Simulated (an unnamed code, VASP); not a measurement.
# Mn3Al in VASP and in the unnamed code

```
Mn Al
1.0
     0.00000    2.85803    2.85803
     2.85803    0.00000    2.85803
     2.85803    2.85803    0.00000
Mn Al
3 1
Direct
  0.75000 0.75000 0.75000
  0.25000 0.25000 0.25000
  0.00000 0.00000 0.00000
  0.50000 0.50000 0.50000
```

Alike in both runs: task single point; functional r2SCAN; k mesh 6 × 6 × 6; occupations fermi-dirac, width 0.1 eV; collinear spin.

|  | VASP | unnamed code |
| --- | --- | --- |
| version | VASP 6.6.1 | unnamed code |
| potentials or method | VASP PAW PBE potentials, release 64 (Mn_pv, Al), cutoff 550 eV | plane waves, PAW |
| valence electrons in the cell | 42 | 48 |

The unnamed code gave:

```
gap on the k mesh at the Fermi level (eV)                     : none
net moment per atom (μB)                                      : 1.49
size of the moment on the site where the two differ most (μB) : 2.90
```

**Question.** Estimate VASP's values.

**Answer.** gap on the k mesh at the Fermi level (eV): none; net moment per atom (μB): 1.50; size of the moment on the site where the two differ most (μB): 2.97.

VASP's potentials were made for PBE, not for r2SCAN. Site moments also hang on the region over which each program counts them. A gap of «none» marks a metal or a gap that the smearing closes. The functional is the same, so the differences come from potentials, cutoffs and numerics. VASP's potentials hold 42 valence electrons a cell and the unnamed code's 48, so a difference there can come from the potentials and not from the codes. The unnamed code's warnings: stability check not made.
